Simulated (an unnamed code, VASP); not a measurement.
## Be5Te in VASP and in the unnamed code

File POSCAR:

```
Be5Te
1.0
    4.0126790510      0.0000000000      0.0000000000
   -2.0063395255      3.4750819954      0.0000000000
    0.0000000000      0.0000000000     13.9197496785
Be Te
10 2
Direct
    0.3333333333      0.6666666667      0.0190658967
    0.3331585193      0.3250880416      0.8894767445
    0.0000000000      0.0000000000      0.0204120275
    0.9919295223      0.6668414807      0.8894767445
    0.6666666667      0.3333333333      0.0202885142
    0.8555045069      0.6666472005      0.1484323695
    0.3333527995      0.1888573064      0.1484323695
    0.8111426936      0.1444954931      0.1484323695
    0.6749119584      0.0080704777      0.8894767445
    0.3333333333      0.6666666667      0.5757429223
    0.6666666667      0.3333333333      0.5609186842
    0.3333333333      0.6666666667      0.2638446129
```

File INCAR.step1:

```
SYSTEM = Be5Te
  PREC = Accurate
  ENCUT = 520
  ISMEAR = 0
  SIGMA = 0.01
  LREAL = .FALSE.
  LASPH = .TRUE.
  NELM = 60
  NBANDS = 28
  GGA = PE
  ALGO = Normal
  EDIFF = 1E-4
  LWAVE = .TRUE.
  LCHARG = .FALSE.
```

Contents of INCAR.step2:

```
SYSTEM = Be5Te
  PREC = Accurate
  ENCUT = 520
  EDIFF = 1E-6
  ISMEAR = 0
  SIGMA = 0.01
  LREAL = .FALSE.
  LASPH = .TRUE.
  NELM = 60
  ALGO = Normal
  ISIF = 2
  LWAVE = .FALSE.
  LCHARG = .TRUE.
  METAGGA = R2SCAN
  LMIXTAU = .TRUE.
  LELF = .TRUE.
  LVHAR = .TRUE.
  NBANDS = 28
  ISTART = 1
```

The input KPOINTS:

```
Automatic mesh
0
G
  12 12 4
  0 0 0
```

Input for the unnamed code:

```yaml
crystal:
  lattice:
    - [4.012679051, 0.0, 0.0]
    - [-2.0063395255, 3.4750819954, 0.0]
    - [0.0, 0.0, 13.9197496785]
  atoms:
    - { symbol: Be, position: [0.3333333333, 0.6666666667, 0.0190658967] }
    - { symbol: Be, position: [0.3331585193, 0.3250880416, 0.8894767445] }
    - { symbol: Be, position: [0.0, 0.0, 0.0204120275] }
    - { symbol: Be, position: [0.9919295223, 0.6668414807, 0.8894767445] }
    - { symbol: Be, position: [0.6666666667, 0.3333333333, 0.0202885142] }
    - { symbol: Be, position: [0.8555045069, 0.6666472005, 0.1484323695] }
    - { symbol: Be, position: [0.3333527995, 0.1888573064, 0.1484323695] }
    - { symbol: Be, position: [0.8111426936, 0.1444954931, 0.1484323695] }
    - { symbol: Be, position: [0.6749119584, 0.0080704777, 0.8894767445] }
    - { symbol: Be, position: [0.3333333333, 0.6666666667, 0.5757429223] }
    - { symbol: Te, position: [0.6666666667, 0.3333333333, 0.5609186842] }
    - { symbol: Te, position: [0.3333333333, 0.6666666667, 0.2638446129] }
basis:
  ecutwfc: 500
kpoints:
  mp_grid: { grid: [12, 12, 4] }
  band_path:
    path:
      - [[0.0, 0.0, 0.0], [0.5, 0.0, 0.0], [0.33333333, 0.33333333, 0.0], [0.0, 0.0, 0.0], [0.0, 0.0, 0.5], [0.5, 0.0, 0.5], [0.33333333, 0.33333333, 0.5], [0.0, 0.0, 0.5]]
      - [[0.5, 0.0, 0.5], [0.5, 0.0, 0.0]]
      - [[0.33333333, 0.33333333, 0.5], [0.33333333, 0.33333333, 0.0], [0.33333333, 0.33333333, -0.5]]
    npoints: 10
hamiltonian:
  xc: r2scan
scf:
  occupations: { method: gaussian, width: 0.01 }
  n_extra_bands: 30
output:
  forces: true
  stress: true
  eigenvalues: true
  populations: true
  dos: { projected: true, de: 0.02, nscf_kmesh: { grid: [15, 15, 5] } }
  bader: false
  write_density: true
  write_potential: true
  elf: true
  volumetric_format: npy
```

Alike in both runs: task single point; functional r2SCAN; k mesh 12 × 12 × 4; occupations gaussian, width 0.01 eV; no spin polarisation.

|  | VASP | unnamed code |
| --- | --- | --- |
| version | VASP 6.6.1 | unnamed code |
| potentials or method | VASP PAW PBE potentials, release 64 (Be, Te) | scalar-relativistic, plane waves, PAW |
| plane-wave cutoff (eV) | 520 | 500 |
| valence electrons in the cell | 32 | 52 |

|  | VASP | unnamed code | unnamed code less VASP |
| --- | --- | --- | --- |
| gap on the k mesh at the Fermi level (eV) | 0.23 | 0.23 | -0.006 |
| least direct gap on the mesh (eV) | 0.55 | 0.55 | 0.000 |
| pressure (GPa) | 0.0 | -0.1 | -0.12 |
| traceless stress, the component that is largest in VASP (GPa) | -0.16 | -0.20 | -0.035 |
| rms of the force components (eV/Å) | 0.018 | 0.023 | +0.0049 |

VASP's potentials were made for PBE, not for r2SCAN. Atom by atom the forces differ by 0.009 eV/Å (rms over components). The functional is the same, so the differences come from potentials, cutoffs and numerics. VASP's potentials hold 32 valence electrons a cell and the unnamed code's 52, so a difference there can come from the potentials and not from the codes.

Neither program's run includes spin-orbit coupling.

Run times:

|  | VASP | unnamed code |
| --- | --- | --- |
| wall time | not given | 16 min |
| run on | 1 core | 1 thread |
| processor | Intel Xeon 8259CL | Intel Xeon at 2.5 GHz (Skylake/Cascade Lake) |
| launch command | `mpirun -np 1 vasp_std > vasp.out` | `dft run input.yaml --threads 1 --pin off --max-ram 2560MiB --backend cpu --events-out ev --progress --plain --runs-dir out` |

Each run was timed once on a shared host, so it is rough. A run may also have computed things that aren't shown. The unnamed code was a development build.
